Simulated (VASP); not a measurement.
Here is a VASP 6.6.1 calculation.

File INCAR:

```
PREC = Accurate
ENCUT = 520
EDIFF = 1E-6
ISMEAR = 0
SIGMA = 0.05
LREAL = False
LASPH = True
NELM = 80
ALGO = Normal
ISIF = 2
LWAVE = False
LCHARG = True
GGA = PE
IVDW = 12
LELF = True
LVHAR = True
NBANDS = 29
```

File KPOINTS:

```
regular mesh
0
Gamma
  6 6 6
```

The input POSCAR:

```
ZrSi2
1.0
    1.8421973618     -7.2677139652      0.0000000000
    1.8421973618      7.2677139652      0.0000000000
    0.0000000000      0.0000000000      3.6452015977
Zr Si
2 4
Direct
    0.6045004146      0.3954995854      0.2500000000
    0.3954995854      0.6045004146      0.7500000000
    0.9459343611      0.0540656389      0.2500000000
    0.0540656389      0.9459343611      0.7500000000
    0.2500071240      0.7499928760      0.2500000000
    0.7499928760      0.2500071240      0.7500000000
```

Potentials or basis: VASP PAW PBE potentials, release 64 (Zr_sv, Si).

The run is started by

```sh
$ cat potpaw_PBE.64/Zr_sv/POTCAR potpaw_PBE.64/Si/POTCAR > POTCAR
$ mpirun -np 1 vasp_std > vasp.out
```

Question: Estimate the largest force.

Answer: 0.004 eV/Å.

Question: Predict the pressure.

Answer: -0.7 GPa.

Question: Estimate the band gap on the k mesh.

Answer: Zero (bands 20 and 21 overlap by 0.85 eV).

Stress tensor (GPa, compression positive):
```
-0.65  0.00  0.00
 0.00 -0.73  0.00
 0.00  0.00 -0.65
```

Caveat: three body term missing.

Time and hardware: the PBE+D3(BJ) single point behind this (6 atoms in its input) took 2.6 min of wall time on one MPI rank of AMD EPYC 9R45 (Zen 5). The host was shared, so the time is rough.
